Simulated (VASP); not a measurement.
Here is a VASP 6.6.1 calculation.

File INCAR:

```
  ALGO = Normal
  EDIFF = 1E-6
  ENCUT = 600
  GGA = PS
  GGA_COMPAT = False
  ISIF = 2
  ISMEAR = 0
  LASPH = True
  LCHARG = False
  LREAL = False
  LWAVE = False
  NBANDS = 56
  NELM = 120
  PREC = Accurate
  SIGMA = 0.05
```

Contents of KPOINTS:

```
k-points
0
Gamma
  6 6 6
```

Contents of POSCAR:

```
NiO2
1.0
   -5.5690515100      0.0000000000      0.0000000000
   -2.7845257550      4.8229400826      0.0000000000
   -2.7845257550      0.0000000000     -4.8789139732
Ni O
4 8
Direct
    0.7704963647      0.0000000000      0.4590072707
    0.7500000000      0.5000000000      0.5000000000
    0.2500000000      0.0000000000      0.5000000000
    0.2500000000      0.5000000000      0.5000000000
    0.5122706756      0.1666666667      0.3087919821
    0.5122706756      0.6666666667      0.3087919821
    0.0122706756      0.1666666667      0.3087919821
    0.0122706756      0.6666666667      0.3087919821
    0.4877293244      0.3333333333      0.6912080179
    0.4877293244      0.8333333333      0.6912080179
    0.9877293244      0.3333333333      0.6912080179
    0.9877293244      0.8333333333      0.6912080179
```

Potentials or basis: VASP PAW PBE potentials, release 64 (Ni, O).

Launch:

```sh
$ cat potpaw_PBE.64/Ni/POTCAR potpaw_PBE.64/O/POTCAR > POTCAR
$ mpirun -np 1 vasp_std > vasp.out
```

(1) Predict the band gap on the k mesh.

(2) Estimate the pressure.

(3) Estimate the largest force.

## Answers

(1) 0.87 eV (least direct gap 0.97 eV).

(2) 1.7 GPa.

(3) 5.598 eV/Å.

Caveat: the cell differs from its parent crystal (atom 1 (Ni) moved +0.200 Å along Cartesian [0 0 1]); the PAW data sets were made with another functional, which shifts forces and pressure a little; the run has no spin polarisation.

Run time: the PBEsol single point behind this (12 atoms in its input) needed 33 min of wall time on one MPI rank of Intel Xeon 8259CL. The host was shared, so the time is rough.
